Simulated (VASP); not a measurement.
Set up this calculation in VASP 6.6.1, as the native input.

- Task: single point
- Functional: PBE-based screened hybrid with 40 % exact exchange
- Potentials or basis: VASP PAW PBE potentials, release 64 (Na_pv, Cd, Cl)
- Cutoff: 400 eV
- k mesh: 2 × 2 × 2
- Occupations: gaussian, width 0.01 eV
- Spin: no spin polarisation
- Dipole correction: no
- Grid for exact exchange (PRECFOCK): Normal
- Share of exact exchange: 0.4
- Further INCAR settings: ALGO = Normal; EDIFF = 1e-06; NBANDS = 28
- Screening parameter: 0.5 1/Å

NaCdCl3:

```
Na Cd Cl
1.0
     5.16730    0.00000    0.00000
     0.00000    5.16730    0.00000
     0.00000    0.00000    5.16730
Na Cd Cl
1 1 3
Direct
  0.00000 0.00000 0.00000
  0.50000 0.50000 0.50000
  0.50000 0.50000 0.00000
  0.50000 0.00000 0.50000
  0.00000 0.50000 0.50000
```

These files were run (other wordings do the same):

POSCAR

```
NaCdCl3
1.0
    5.1673049443      0.0000000000      0.0000000000
    0.0000000000      5.1673049443      0.0000000000
    0.0000000000      0.0000000000      5.1673049443
Na Cd Cl
1 1 3
Direct
    0.0000000000      0.0000000000      0.0000000000
    0.5000000000      0.5000000000      0.5000000000
    0.5000000000      0.5000000000      0.0000000000
    0.5000000000      0.0000000000      0.5000000000
    0.0000000000      0.5000000000      0.5000000000
```

INCAR.step1

```
SYSTEM = NaCdCl3
PREC = Accurate
ENCUT = 400
EDIFF = 1E-5
ISMEAR = 0
SIGMA = 0.01
LREAL = .FALSE.
LASPH = .TRUE.
NELM = 120
ALGO = Normal
ISIF = 2
LWAVE = .TRUE.
NBANDS = 28
GGA = PE
GGA_COMPAT = .FALSE.
```

INCAR.step2

```
SYSTEM = NaCdCl3
PREC = Accurate
ENCUT = 400
EDIFF = 1E-6
ISMEAR = 0
SIGMA = 0.01
LREAL = .FALSE.
LASPH = .TRUE.
NELM = 120
ALGO = Normal
ISIF = 2
LWAVE = .FALSE.
LCHARG = .TRUE.
GGA = PE
LHFCALC = .TRUE.
AEXX = 0.4
HFSCREEN = 0.5
PRECFOCK = Normal
LELF = .TRUE.
LVHAR = .TRUE.
NBANDS = 28
ISTART = 1
GGA_COMPAT = .FALSE.
```

KPOINTS

```
regular mesh
0
G
  2 2 2
  0 0 0
```

Potentials or basis: VASP PAW PBE potentials, release 64 (Na_pv, Cd, Cl).

Launch:

```bash
$ cat potpaw_PBE.64/Na_pv/POTCAR potpaw_PBE.64/Cd/POTCAR potpaw_PBE.64/Cl/POTCAR > POTCAR
$ cp INCAR.step1 INCAR
$ mpirun -np 1 vasp_std > vasp.out
$ cp INCAR.step2 INCAR
$ mpirun -np 1 vasp_std > vasp.out
```

It gave:

```
Pressure               : 0.3 GPa
Band gap on the k mesh : 3.14 eV (least direct gap 3.97 eV)
```

Caveat: the k points lie up to 0.61 Å⁻¹ apart; the PAW data sets were made with another functional, which shifts forces and pressure a little.

Run time: 3.9 min on 1 thread of Intel(R) Xeon(R) Processor (Emerald Rapids), with other jobs on the host, peak memory 0.32 GiB.
